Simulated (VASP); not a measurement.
# Ir (P6/mmm) in VASP: relaxation of cell and atoms with LDA

Aim: the relaxation of cell and atoms of Ir with LDA.

Everything below comes from runs of VASP 6.6.1. Logs are shortened: lines on timing, memory, paths and dates and some standing lists are left out, and cuts for length are marked.

**1. The cell of the first run**

The structure is hexagonal, space group P6/mmm (No. 191). Conventional cell: a = 2.439 Å, b = 2.439 Å, c = 2.340 Å, α = 90.00°, β = 90.00°, γ = 120.00°. Within 3.1 Å of Ir (site symmetry 6/mmm) lie 8 Ir at 2.34 to 2.44 Å.

This isn't the form of Ir at room conditions, which is fcc.

**2. Relaxation of cell and atoms, LDA, target pressure 130 GPa, at which the enthalpy is minimised**

INCAR

```
SYSTEM = Ir
PREC = Accurate ; ENCUT = 500
EDIFF = 1E-7 ; ISMEAR = -1
SIGMA = 0.08 ; LREAL = .False.
LASPH = .True. ; NELM = 120
ALGO = Normal ; ISIF = 3
LWAVE = .False. ; LCHARG = .False.
IBRION = 2 ; NSW = 32
EDIFFG = -0.005 ; PSTRESS = 1300.0
GGA_COMPAT = .False. ; NELMIN = 4
```

KPOINTS

```
Automatic mesh
0
Gamma
  18 18 17
  0 0 0
```

POSCAR

```
Ir
1.0
    2.4393201976      0.0000000000      0.0000000000
   -1.2196600988      2.1125132591      0.0000000000
    0.0000000000      0.0000000000      2.3403545367
Ir
1
Direct
    0.0000000000      0.0000000000      0.0000000000
```

Potentials or basis: VASP PAW LDA potentials, release 64 (Ir).

Command:

```
cat potpaw_LDA.64/Ir/POTCAR > POTCAR
mpirun -np 1 vasp_std > vasp.out
```

OUTCAR:

```text
SYSTEM = Ir
   PREC = Accurate
   ENCUT = 500
   EDIFF = 1E-7
   ISMEAR = -1
   LREAL = .False.
   LASPH = .True.
   NELM = 120
   ISIF = 3
   IBRION = 2
   NSW = 32
   EDIFFG = -0.005
   PSTRESS = 1300.0
   NELMIN = 4

 ion  position               nearest neighbor table
   1  0.000  0.000  0.000-

  LATTYP: Found a hexagonal cell.
 ALAT       =     2.4393201976
 C/A-ratio  =     0.9594289995

  Lattice vectors:

 A1 = (   2.4393201976,   0.0000000000,   0.0000000000)
 A2 = (  -1.2196600988,   2.1125132591,   0.0000000000)
 A3 = (   0.0000000000,   0.0000000000,   2.3403545367)

Analysis of symmetry for initial positions (statically):
=====================================================================
 Subroutine PRICEL returns:
 Original cell was already a primitive cell.

 Routine SETGRP: Setting up the symmetry group for a
 hexagonal supercell.

 Subroutine GETGRP returns: Found 24 space group operations
 (whereof 24 operations were pure point group operations)
 out of a pool of 24 trial point group operations.

The static configuration has the point symmetry D_6h.

Analysis of symmetry for dynamics (positions and initial velocities):
=====================================================================
 Subroutine PRICEL returns:
 Original cell was already a primitive cell.

 Routine SETGRP: Setting up the symmetry group for a
 hexagonal supercell.

 Subroutine GETGRP returns: Found 24 space group operations
 (whereof 24 operations were pure point group operations)
 out of a pool of 24 trial point group operations.

The dynamic configuration has the point symmetry D_6h.

 Subroutine INISYM returns: Found 24 space group operations
 (whereof 24 operations are pure point group operations),
 and found     1 'primitive' translations

----------------------------------------------------------------------------------------

                                     Primitive cell

  volume of cell :      12.0601

  direct lattice vectors                    reciprocal lattice vectors
     2.439320198  0.000000000  0.000000000     0.409950281  0.236684905  0.000000000
    -1.219660099  2.112513259  0.000000000     0.000000000  0.473369810  0.000000000
     0.000000000  0.000000000  2.340354537     0.000000000  0.000000000  0.427285689

  length of vectors
     2.439320198  2.439320198  2.340354537     0.473369810  0.473369810  0.427285689

  position of ions in fractional coordinates (direct lattice)
     0.000000000  0.000000000  0.000000000

  ion indices of the primitive-cell ions
   primitive index   ion index
                 1           1

----------------------------------------------------------------------------------------

 KPOINTS: Automatic mesh

Automatic generation of k-mesh.
 Grid dimensions read from file:
 generate k-points for:   18   18   17

 Generating k-lattice:

  Cartesian coordinates                     Fractional coordinates (reciprocal lattice)
     0.022775016  0.013149161  0.000000000     0.055555556  0.000000000  0.000000000
     0.000000000  0.026298323  0.000000000     0.000000000  0.055555556  0.000000000
     0.000000000  0.000000000  0.025134452     0.000000000  0.000000000  0.058823529

  Length of vectors
     0.026298323  0.026298323  0.025134452

  Shift w.r.t. Gamma in fractional coordinates (k-lattice)
     0.000000000  0.000000000  0.000000000

 Subroutine IBZKPT returns following result:
 ===========================================

 Found    333 irreducible k-points:

 Following reciprocal coordinates:
            Coordinates               Weight
  0.000000  0.000000  0.000000      1.000000
  0.055556  0.000000  0.000000      6.000000
  0.111111  0.000000  0.000000      6.000000
  0.166667  0.000000  0.000000      6.000000
  0.222222  0.000000  0.000000      6.000000
  0.277778 -0.000000  0.000000      6.000000
[... 16 lines left out ...]
  0.333333  0.111111  0.000000     12.000000
  0.388889  0.111111  0.000000     12.000000
 [... further k-points ...]
   k-points           NKPTS =    333   k-points in BZ     NKDIM =    333   number of bands    NBANDS=      8
   number of dos      NEDOS =    301   number of ions     NIONS =      1
   total plane-waves  NPLWV =   5832
   dimension x,y,z NGX =    18 NGY =   18 NGZ =   18
   dimension x,y,z NGXF=    36 NGYF=   36 NGZF=   36
   ions per type =               1
   NGX,Y,Z   is equivalent  to a cutoff of  12.27, 12.27, 12.79 a.u.
   NGXF,Y,Z  is equivalent  to a cutoff of  24.53, 24.53, 25.57 a.u.
 SYSTEM =  Ir
   PREC   = accura    normal or accurate (medium, high low for compatibility)
   ISTART =      0    job   : 0-new  1-cont  2-samecut
   ICHARG =      2    charge: 1-file 2-atom 10-const
   ISPIN  =      1    spin polarized calculation?
   LNONCOLLINEAR =      F non collinear calculations
   LSORBIT =      F    spin-orbit coupling
   LASPH  =      T    aspherical Exc in radial PAW
   ENCUT  =  500.0 eV  36.75 Ry    6.06 a.u.   4.45  4.45  4.27*2*pi/ulx,y,z
   NELM   =    120;   NELMIN=  4; NELMDL= -5     # of ELM steps
   EDIFF  = 0.1E-06   stopping-criterion for ELM
   LREAL  =      F    real-space projection
   EDIFFG = -.5E-02   stopping-criterion for IOM
   NSW    =     32    number of steps for IOM
   IBRION =      2    ionic relax: 0-MD 1-quasi-New 2-CG
   NFREE  =      1    steps in history (QN), initial steepest desc. (CG)
   ISIF   =      3    stress and relaxation
   ISYM   =      2    0-nonsym 1-usesym 2-fastsym
   POTIM  = 0.5000    time-step for ionic-motion
   TEBEG  =    0.0;   TEEND  =   0.0 temperature during run
   PSTRESS= 1300.0 pullay stress
   NELECT =       9.0000    total number of electrons
   NUPDOWN=      -1.0000    fix difference up-down
   EMIN   =  10.00;   EMAX   =-10.00  energy-range for DOS
   EFERMI =   0.00;   METHOD = LEGACY
   ISMEAR =    -1;   SIGMA  =   0.08  broadening in eV -4-tet -1-fermi 0-gaus
   EFERMI_NEDOS =   21; number of points for ismear=-14 and -15
   IALGO  =     38    algorithm
   IMIX   =      4    mixing-type and parameters
     AMIX     =   0.40;   BMIX     =  1.00
     AMIX_MAG =   1.60;   BMIX_MAG =  1.00
  volume/ion in A,a.u.               =      12.06        81.39
  Fermi-wavevector in a.u.,A,eV,Ry     =   1.484929  2.806109 30.001040  2.205014
  Thomas-Fermi vector in A             =   2.598404
   LORBIT       =      0    0 simple, 1 ext, 2 COOP (PROOUT), +10 PAW based schemes
   GGA     = CA    functional components
   LHFCALC =     F    Hartree Fock is set to
   AEXX    =    0.0000 exact exchange contribution
   IVDW    =     0    specifies the selected vdW correction
   LEPSILON=     F    determine dielectric tensor
   LRPA    =     F    only Hartree local field effects (RPA)
 conjugate gradient relaxation of ions
 non-spin polarized calculation
  energy-cutoff  :      500.00
  volume of cell :       12.06
 maximum number of plane-waves:       320
 NGX is ok and might be reduce to    18

--------------------------------------- Ionic step        1  -------------------------------------------

 number of electron       8.9999999 magnetization

 Free energy of the ion-electron system (eV)
  ---------------------------------------------------
  ext. energy  EPLUGINS =         0.00000000
  ---------------------------------------------------
  free energy    TOTEN  =        -8.68073767 eV

  energy without entropy =       -8.66722986  energy(sigma->0) =       -8.67398376

------------------------ aborting loop because EDIFF is reached ----------------------------------------

  FORCE on cell =-STRESS in cart. coord.  units (eV):
  Direction    XX          YY          ZZ          XY          YZ          ZX
  --------------------------------------------------------------------------------------
  -------------------------------------------------------------------------------------
  Total       10.1666605     10.1666605      9.9915799     -0.0000000     -0.0000000      0.0000000
  in kB     1350.6380941   1350.6380941   1327.3786796     -0.0000000     -0.0000000      0.0000000
  external PRESSURE =      42.8849559 kB  Pullay stress =    1300.0000000 kB
[... 281 lines left out ...]
  enthalpy is  TOTEN    =         1.1039285538 eV   P V=        9.8372241675

--------------------------------------- Ionic step        9  -------------------------------------------

 number of electron       8.9999999 magnetization

 Free energy of the ion-electron system (eV)
  ---------------------------------------------------
  ext. energy  EPLUGINS =         0.00000000
  ---------------------------------------------------
  free energy    TOTEN  =        -8.72790941 eV

  energy without entropy =       -8.71429963  energy(sigma->0) =       -8.72110452

 E-fermi :  12.9060     XC(G=0): -14.9518

 val. band max:       12.9047382057   @ k =   0.0556   0.0000   0.2353
 cond. band min:      12.9127209632   @ k =   0.0556   0.0556   0.4118
 fundamental gap:      0.0079827575
 Fermi energy:        12.9060135792

 k-point     1 :       0.0000    0.0000    0.0000
  band No.  band energies     occupation
      1       0.5653      2.00000
      2       3.9231      2.00000
      3       8.3447      2.00000
      4       8.3447      2.00000
      5      15.2239      0.00000
      6      15.2239      0.00000
      7      27.7120      0.00000
      8      29.8525      0.00000
[... 243 lines left out ...]
 k-point    24 :       0.3889    0.1111    0.0000
  band No.  band energies     occupation
      1       3.8186      2.00000
      2       5.4631      2.00000
      3      10.5737      2.00000
      4      10.8007      2.00000
      5      13.8035      0.00003
      6      16.7113      0.00000
      7      22.6553      0.00000
      8      26.9516      0.00000

 [... further k-points ...]

------------------------ aborting loop because EDIFF is reached ----------------------------------------

  FORCE on cell =-STRESS in cart. coord.  units (eV):
  Direction    XX          YY          ZZ          XY          YZ          ZX
  --------------------------------------------------------------------------------------
  -------------------------------------------------------------------------------------
  Total        9.8313069      9.8313069      9.8314907     -0.0000000      0.0000000      0.0000000
  in kB     1299.9312116   1299.9312116   1299.9555213     -0.0000000      0.0000000      0.0000000
  external PRESSURE =      -0.0606852 kB  Pullay stress =    1300.0000000 kB
[... 16 lines left out ...]
  FREE ENERGIE OF THE ION-ELECTRON SYSTEM (eV)
  ---------------------------------------------------
  free  energy   TOTEN  =        -8.7279094145 eV

  energy  without entropy=       -8.7142996314  energy(sigma->0) =       -8.72110452

  enthalpy is  TOTEN    =         1.1039177073 eV   P V=        9.8318271219

 reached required accuracy - stopping structural energy minimisation
```

Wall time 3.2 min (1 thread of Intel Xeon 8481C, shared host); peak memory 0.15 GiB.

Results:

| Property | Result |
| --- | --- |
| Free energy | -8.7279 eV |
| Relaxed volume | 12.12 Å³/atom |
| Relaxed cell | a = 2.444 Å, b = 2.444 Å, c = 2.342 Å, α = 90.00°, β = 90.00°, γ = 120.00° |
| Space group after relaxing (to 0.1 Å) | P6/mmm (No. 191) |
| Energy change on relaxing (the run minimises the enthalpy) | -47.2 meV/atom |
| Ionic steps | 9 |
| Pressure after relaxing | 130.0 GPa |
| Band gap on the k mesh | zero (an odd number of electrons rules out a gap without spin polarisation) |

The path:
```csv
step,energy change (eV),largest force (eV/Å),pressure (GPa),volume (Å³)
1,0.0000,0.0000,134.29,12.06
2,-0.4055,0.0000,95.65,12.63
3,-0.0493,0.0000,129.82,12.12
4,-0.0482,0.0000,129.92,12.12
5,-0.0472,0.0000,130.01,12.12
6,-0.0426,0.0000,130.32,12.11
7,-0.0462,0.0000,130.09,12.12
8,-0.0526,0.0000,129.51,12.12
9,-0.0472,0.0000,129.99,12.12
```

Final structure:
```
Ir
1.0
     2.44420    0.00000    0.00000
    -1.22210    2.11674    0.00000
     0.00000    0.00000    2.34205
Ir
1
Direct
  0.00000 0.00000 0.00000
```

Caveat: the cell is relaxed towards a set pressure, so the run minimises the enthalpy, not the energy; spin-orbit coupling is left out, which moves the levels of the heavy elements.
